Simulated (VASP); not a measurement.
# Si7B (P6/mmm) in VASP: a series of runs

Runs on Si7B. Level: PBE. Tasks: single point.

Everything below comes from runs of VASP 6.6.1. Logs are shortened: lines on timing, memory, paths and dates and some standing lists are left out, and cuts for length are marked.

### Step 1. The cell of the first run

The structure is hexagonal, space group P6/mmm (No. 191). The conventional cell has a = 6.740 Å, b = 6.740 Å, c = 3.831 Å, α = 90.00°, β = 90.00°, γ = 120.00°. Within 3.2 Å of Si (site symmetry mm2) lie 6 Si at 2.40 to 3.07 Å and 1 B at 2.40 Å. Si (site symmetry 6/mmm) has 2 B at 1.92 Å within 2.5 Å. B (site symmetry 6/mmm) has 8 Si at 1.92 to 2.40 Å within 2.5 Å.

The cell was generated, and may not be a known phase.

### Step 2. Single point, PBE

Input file INCAR:

```
SYSTEM = Si7B
ALGO = Normal ; EDIFF = 1E-6
ENCUT = 500 ; GGA = PE
GGA_COMPAT = .False. ; ISIF = 2
ISMEAR = 0 ; LASPH = .True.
LCHARG = .True. ; LELF = .True.
LREAL = .False. ; LVHAR = .True.
LWAVE = .False. ; NBANDS = 26
NELM = 120 ; PREC = Accurate
SIGMA = 0.2
```

Input file KPOINTS:

```
k-points
0
Gamma
  4 4 3
  0 0 0
```

Input file POSCAR:

```
Si7B
1.0
    6.7396834563      0.0000000038      0.0000000000
   -3.3698417314      5.8367370848      0.0000000000
    0.0000000000      0.0000000000      3.8310044160
Si B
7 1
Direct
    0.5891397898      0.7945694467      0.5000000000
    0.2054305533      0.7945703431      0.5000000000
    0.2054296569      0.4108602102      0.5000000000
    0.7945694467      0.5891397898      0.5000000000
    0.7945703431      0.2054305533      0.5000000000
    0.4108602102      0.2054296569      0.5000000000
    0.0000000000      0.0000000000      0.0000000000
    0.0000000000      0.0000000000      0.5000000000
```

Potentials or basis: VASP PAW PBE potentials, release 64 (Si, B).

The run is started by

```sh
$ cat potpaw_PBE.64/Si/POTCAR potpaw_PBE.64/B/POTCAR > POTCAR
$ mpirun -np 1 vasp_std > vasp.out
```

OUTCAR:

```text
SYSTEM = Si7B
   EDIFF = 1E-6
   ENCUT = 500
   GGA = PE
   ISIF = 2
   ISMEAR = 0
   LASPH = .True.
   LREAL = .False.
   NELM = 120
   PREC = Accurate

 ion  position               nearest neighbor table
   1  0.589  0.795  0.500-   4 2.40   8 2.40   5 2.40   2 2.59   3 2.59   7 3.07   7 3.07
   2  0.205  0.795  0.500-   6 2.40   8 2.40   4 2.40   1 2.59   3 2.59   7 3.07   7 3.07
   3  0.205  0.411  0.500-   5 2.40   8 2.40   6 2.40   2 2.59   1 2.59   7 3.07   7 3.07
   4  0.795  0.589  0.500-   1 2.40   8 2.40   2 2.40   5 2.59   6 2.59   7 3.07   7 3.07
   5  0.795  0.205  0.500-   3 2.40   8 2.40   1 2.40   6 2.59   4 2.59   7 3.07   7 3.07
   6  0.411  0.205  0.500-   2 2.40   8 2.40   3 2.40   5 2.59   4 2.59   7 3.07   7 3.07
   7  0.000  0.000  0.000-   8 1.92   8 1.92   2 3.07   2 3.07   5 3.07   5 3.07   6 3.07   1 3.07
                             6 3.07   1 3.07   4 3.07   4 3.07   3 3.07   3 3.07
   8  0.000  0.000  0.500-   7 1.92   7 1.92   2 2.40   5 2.40   1 2.40   6 2.40   4 2.40   3 2.40

  LATTYP: Found a hexagonal cell.
 ALAT       =     6.7396834563
 C/A-ratio  =     0.5684249774

  Lattice vectors:

 A1 = (   6.7396834563,   0.0000000038,   0.0000000000)
 A2 = (  -3.3698417314,   5.8367370848,   0.0000000000)
 A3 = (   0.0000000000,   0.0000000000,   3.8310044160)

Analysis of symmetry for initial positions (statically):
=====================================================================
 Subroutine PRICEL returns:
 Original cell was already a primitive cell.

 Routine SETGRP: Setting up the symmetry group for a
 hexagonal supercell.

 Subroutine GETGRP returns: Found 24 space group operations
 (whereof 24 operations were pure point group operations)
 out of a pool of 24 trial point group operations.

The static configuration has the point symmetry D_6h.

Analysis of symmetry for dynamics (positions and initial velocities):
=====================================================================
 Subroutine PRICEL returns:
 Original cell was already a primitive cell.

 Routine SETGRP: Setting up the symmetry group for a
 hexagonal supercell.

 Subroutine GETGRP returns: Found 24 space group operations
 (whereof 24 operations were pure point group operations)
 out of a pool of 24 trial point group operations.

The dynamic configuration has the point symmetry D_6h.

 Subroutine INISYM returns: Found 24 space group operations
 (whereof 24 operations are pure point group operations),
 and found     1 'primitive' translations

----------------------------------------------------------------------------------------

                                     Primitive cell

  volume of cell :     150.7031

  direct lattice vectors                    reciprocal lattice vectors
     6.739683456  0.000000004  0.000000000     0.148374921  0.085664301  0.000000000
    -3.369841731  5.836737085  0.000000000    -0.000000000  0.171328601  0.000000000
     0.000000000  0.000000000  3.831004416     0.000000000  0.000000000  0.261028151

  length of vectors
     6.739683456  6.739683456  3.831004416     0.171328601  0.171328601  0.261028151

  position of ions in fractional coordinates (direct lattice)
     0.589139790  0.794569447  0.500000000
     0.205430553  0.794570343  0.500000000
     0.205429657  0.410860210  0.500000000
     0.794569447  0.589139790  0.500000000
     0.794570343  0.205430553  0.500000000
     0.410860210  0.205429657  0.500000000
     0.000000000  0.000000000  0.000000000
     0.000000000  0.000000000  0.500000000

  ion indices of the primitive-cell ions
   primitive index   ion index
                 1           1
                 2           2
                 3           3
                 4           4
                 5           5
                 6           6
                 7           7
                 8           8

----------------------------------------------------------------------------------------

 KPOINTS: k-points

Automatic generation of k-mesh.
 Grid dimensions read from file:
 generate k-points for:    4    4    3

 Generating k-lattice:

  Cartesian coordinates                     Fractional coordinates (reciprocal lattice)
     0.037093730  0.021416075  0.000000000     0.250000000  0.000000000  0.000000000
    -0.000000000  0.042832150  0.000000000     0.000000000  0.250000000  0.000000000
     0.000000000  0.000000000  0.087009384     0.000000000  0.000000000  0.333333333

  Length of vectors
     0.042832150  0.042832150  0.087009384

  Shift w.r.t. Gamma in fractional coordinates (k-lattice)
     0.000000000  0.000000000  0.000000000

 Subroutine IBZKPT returns following result:
 ===========================================

 Found      8 irreducible k-points:

 Following reciprocal coordinates:
            Coordinates               Weight
  0.000000  0.000000  0.000000      1.000000
  0.250000 -0.000000  0.000000      6.000000
  0.500000 -0.000000  0.000000      3.000000
  0.250000  0.250000  0.000000      6.000000
  0.000000  0.000000  0.333333      2.000000
  0.250000 -0.000000  0.333333     12.000000
  0.500000 -0.000000  0.333333      6.000000
  0.250000  0.250000  0.333333     12.000000
   k-points           NKPTS =      8   k-points in BZ     NKDIM =      8   number of bands    NBANDS=     26
   number of dos      NEDOS =    301   number of ions     NIONS =      8
   total plane-waves  NPLWV =  70000
   dimension x,y,z NGX =    50 NGY =   50 NGZ =   28
   dimension x,y,z NGXF=   100 NGYF=  100 NGZF=   56
   ions per type =               7   1
   NGX,Y,Z   is equivalent  to a cutoff of  12.33, 12.33, 12.15 a.u.
   NGXF,Y,Z  is equivalent  to a cutoff of  24.67, 24.67, 24.30 a.u.
 SYSTEM =  Si7B
   PREC   = accura    normal or accurate (medium, high low for compatibility)
   ISTART =      0    job   : 0-new  1-cont  2-samecut
   ICHARG =      2    charge: 1-file 2-atom 10-const
   ISPIN  =      1    spin polarized calculation?
   LNONCOLLINEAR =      F non collinear calculations
   LSORBIT =      F    spin-orbit coupling
   LASPH  =      T    aspherical Exc in radial PAW
   ENCUT  =  500.0 eV  36.75 Ry    6.06 a.u.  12.29 12.29  6.98*2*pi/ulx,y,z
   NELM   =    120;   NELMIN=  2; NELMDL= -5     # of ELM steps
   EDIFF  = 0.1E-05   stopping-criterion for ELM
   LREAL  =      F    real-space projection
   EDIFFG = 0.1E-04   stopping-criterion for IOM
   NSW    =      0    number of steps for IOM
   IBRION =     -1    ionic relax: 0-MD 1-quasi-New 2-CG
   NFREE  =      0    steps in history (QN), initial steepest desc. (CG)
   ISIF   =      2    stress and relaxation
   ISYM   =      2    0-nonsym 1-usesym 2-fastsym
   POTIM  = 0.5000    time-step for ionic-motion
   TEBEG  =    0.0;   TEEND  =   0.0 temperature during run
   PSTRESS=    0.0 pullay stress
   NELECT =      31.0000    total number of electrons
   NUPDOWN=      -1.0000    fix difference up-down
   EMIN   =  10.00;   EMAX   =-10.00  energy-range for DOS
   EFERMI =   0.00;   METHOD = LEGACY
   ISMEAR =     0;   SIGMA  =   0.20  broadening in eV -4-tet -1-fermi 0-gaus
   EFERMI_NEDOS =   21; number of points for ismear=-14 and -15
   IALGO  =     38    algorithm
   IMIX   =      4    mixing-type and parameters
     AMIX     =   0.40;   BMIX     =  1.00
     AMIX_MAG =   1.60;   BMIX_MAG =  1.00
  volume/ion in A,a.u.               =      18.84       127.12
  Fermi-wavevector in a.u.,A,eV,Ry     =   0.966395  1.826222 12.706741  0.933919
  Thomas-Fermi vector in A             =   2.096193
   LORBIT       =      0    0 simple, 1 ext, 2 COOP (PROOUT), +10 PAW based schemes
   GGA     = PE    functional components
   LHFCALC =     F    Hartree Fock is set to
   AEXX    =    0.0000 exact exchange contribution
   IVDW    =     0    specifies the selected vdW correction
   LEPSILON=     F    determine dielectric tensor
   LRPA    =     F    only Hartree local field effects (RPA)
 non-spin polarized calculation
 Gauss-broadening in eV      SIGMA  =   0.20
  energy-cutoff  :      500.00
  volume of cell :      150.70
 maximum number of plane-waves:      3836
 NGX is ok and might be reduce to    50

 number of electron      30.9999999 magnetization

 Free energy of the ion-electron system (eV)
  ---------------------------------------------------
  ext. energy  EPLUGINS =         0.00000000
  ---------------------------------------------------
  free energy    TOTEN  =       -37.36739213 eV

  energy without entropy =      -37.31614495  energy(sigma->0) =      -37.34176854

 E-fermi :   5.8631     XC(G=0):  -9.5770

 val. band max:        5.8457966280   @ k =   0.2500   0.2500   0.0000
 cond. band min:       5.9501813148   @ k =   0.5000  -0.0000   0.3333
 fundamental gap:      0.1043846869
 Fermi energy:         5.8630923455

 k-point     1 :       0.0000    0.0000    0.0000
  band No.  band energies     occupation
      1      -7.3583      2.00000
      2      -3.6041      2.00000
      3      -3.3696      2.00000
      4      -3.3696      2.00000
      5      -1.9540      2.00000
      6      -1.6134      2.00000
[... 18 lines left out ...]
     25       9.0574      0.00000
     26       9.0718      0.00000

 k-point     2 :       0.2500   -0.0000    0.0000
  band No.  band energies     occupation
      1      -7.2083      2.00000
      2      -4.6635      2.00000
      3      -3.6086      2.00000
      4      -3.0803      2.00000
      5      -1.8819      2.00000
      6      -0.8928      2.00000
[... 18 lines left out ...]
     25       9.0738      0.00000
[... 144 lines left out ...]
     25      11.1512      0.00000
     26      11.5252      0.00000

 k-point     8 :       0.2500    0.2500    0.3333
  band No.  band energies     occupation
      1      -6.2413      2.00000
      2      -4.5693      2.00000
      3      -4.0617      2.00000
      4      -2.6338      2.00000
      5      -1.6115      2.00000
      6      -1.1505      2.00000
[... 18 lines left out ...]
     25      10.5866      0.00000
     26      10.6728      0.00000

------------------------ aborting loop because EDIFF is reached ----------------------------------------

  FORCE on cell =-STRESS in cart. coord.  units (eV):
  Direction    XX          YY          ZZ          XY          YZ          ZX
  --------------------------------------------------------------------------------------
  -------------------------------------------------------------------------------------
  Total        0.0263392      0.0263392     -0.1185540      0.0000000     -0.0000000      0.0000000
  in kB        0.2800207      0.2800207     -1.2603885      0.0000000     -0.0000000      0.0000000
  external PRESSURE =      -0.2334491 kB  Pullay stress =       0.0000000 kB

 VOLUME and BASIS-vectors are now :
 -----------------------------------------------------------------------------
  energy-cutoff  :      500.00
  volume of cell :      150.70
      direct lattice vectors                 reciprocal lattice vectors
     6.739683456  0.000000004  0.000000000     0.148374921  0.085664301  0.000000000
    -3.369841731  5.836737085  0.000000000    -0.000000000  0.171328601  0.000000000
     0.000000000  0.000000000  3.831004416     0.000000000  0.000000000  0.261028151

 POSITION                                       TOTAL-FORCE (eV/Angst)
 -----------------------------------------------------------------------------------
      1.29304      4.63769      1.91550         0.007044      0.004067     -0.000000
     -1.29304      4.63770      1.91550        -0.007044      0.004067      0.000000
     -0.00000      2.39808      1.91550         0.000000     -0.008134     -0.000000
      3.36984      3.43865      1.91550        -0.000000      0.008134     -0.000000
      4.66288      1.19904      1.91550         0.007044     -0.004067      0.000000
      2.07680      1.19904      1.91550        -0.007044     -0.004067     -0.000000
      0.00000      0.00000      0.00000         0.000000     -0.000000      0.000000
      0.00000      0.00000      1.91550        -0.000000     -0.000000      0.000000
 -----------------------------------------------------------------------------------
    total drift:                                0.000000      0.000000     -0.000000

  FREE ENERGIE OF THE ION-ELECTRON SYSTEM (eV)
  ---------------------------------------------------
  free  energy   TOTEN  =       -37.3673921288 eV

  energy  without entropy=      -37.3161449517  energy(sigma->0) =      -37.34176854
```

Run time: 40 s. Hardware: 1 thread of Intel Xeon 8481C, shared host; peak memory 0.24 GiB.

What came out:

```
Free energy            : -37.3674 eV
Pressure               : 0.0 GPa
Largest force          : 0.008 eV/Å
Band gap on the k mesh : zero (an odd number of electrons rules out a gap without spin polarisation)
```

Forces on the atoms (eV/Å):
```
Si   0.007  0.004  0.000
Si  -0.007  0.004  0.000
Si   0.000 -0.008  0.000
Si   0.000  0.008  0.000
Si   0.007 -0.004  0.000
Si  -0.007 -0.004  0.000
Si   0.000  0.000  0.000
B    0.000  0.000  0.000
```

Stress tensor (GPa, compression positive):
```
 0.03  0.00  0.00
 0.00  0.03  0.00
 0.00  0.00 -0.13
```

Caveat: the k points lie up to 0.55 Å⁻¹ apart, too coarse for converged energies and pressures of a metal; an odd number of electrons without spin polarisation forces a metal; a magnetic or distorted state may lie lower.

### Step 3. Single point, PBE

This run uses another cell than the first one, of 15.33 Å³/atom.

Input file INCAR:

```
SYSTEM = Si7B
PREC = Accurate ; ENCUT = 500
EDIFF = 1E-6 ; ISMEAR = 0
SIGMA = 0.2 ; LREAL = .FALSE.
LASPH = .TRUE. ; NELM = 120
ALGO = Normal ; ISIF = 2
LWAVE = .FALSE. ; LCHARG = .FALSE.
GGA = PE ; NBANDS = 26
GGA_COMPAT = .FALSE.
```

Input file KPOINTS:

```
regular mesh
0
G
  4 4 2
  0 0 0
```

Input file POSCAR:

```
Si7B
1.0
    4.8121546818      0.0000000000      0.0000000000
   -2.4060773409      4.1674482014      0.0000000000
    0.0000000000      0.0000000000      6.1172616868
Si B
7 1
Direct
    0.5000000000      0.0000000000      0.5000000000
    0.0000000000      0.5000000000      0.5000000000
    0.5000000000      0.5000000000      0.5000000000
    0.3333333333      0.6666666667      0.0000000000
    0.6666666667      0.3333333333      0.0000000000
    0.0000000000      0.0000000000      0.1821318551
    0.0000000000      0.0000000000      0.8178681449
    0.0000000000      0.0000000000      0.5000000000
```

Potentials or basis: VASP PAW PBE potentials, release 64 (Si, B).

The run is started by

```sh
$ cat potpaw_PBE.64/Si/POTCAR potpaw_PBE.64/B/POTCAR > POTCAR
$ mpirun -np 1 vasp_std > vasp.out
```

Run time: 18 s. Hardware: 1 thread of Intel Xeon 8481C, shared host; peak memory 0.23 GiB.

It converged, with:

| Property | Result |
| --- | --- |
| Free energy | -37.9445 eV |
| Pressure | -0.1 GPa |
| Largest force | 0.081 eV/Å |
| Band gap on the k mesh | zero (an odd number of electrons rules out a gap without spin polarisation) |

Forces in eV/Å, atoms in the order of the input:
```
Si   0.000  0.000  0.000
Si   0.000  0.000  0.000
Si   0.000  0.000  0.000
Si   0.000  0.000  0.000
Si   0.000  0.000  0.000
Si   0.000  0.000 -0.081
Si   0.000  0.000  0.081
B    0.000  0.000  0.000
```

Levels at points of the mesh, in eV from the Fermi level:
| k point | band 13 | band 14 | band 15 | band 16 | band 17 | band 18 | band 19 | band 20 |
| --- | --- | --- | --- | --- | --- | --- | --- | --- |
| (0.00, 0.00, 0.00) | -2.35 | -2.35 | -1.79 | -1.79 | -0.07 | -0.07 | 0.75 | 0.90 |
| (0.50, 0.00, 0.00) | -1.17 | -0.41 | 0.41 | 0.57 | 1.42 | 2.01 | 2.57 | 3.06 |
| (0.00, 0.00, 0.50) | -3.35 | -3.35 | -2.77 | -2.77 | -0.37 | 2.73 | 2.82 | 2.82 |
| (0.50, 0.00, 0.50) | -0.93 | -0.14 | 0.55 | 0.62 | 0.83 | 1.50 | 1.65 | 1.73 |

Caveat: the k points lie up to 0.51 Å⁻¹ apart, too coarse for converged energies and pressures of a metal; an odd number of electrons without spin polarisation forces a metal; a magnetic or distorted state may lie lower.

The gap in the log of VASP goes by the Fermi energy; the results here count the filled bands.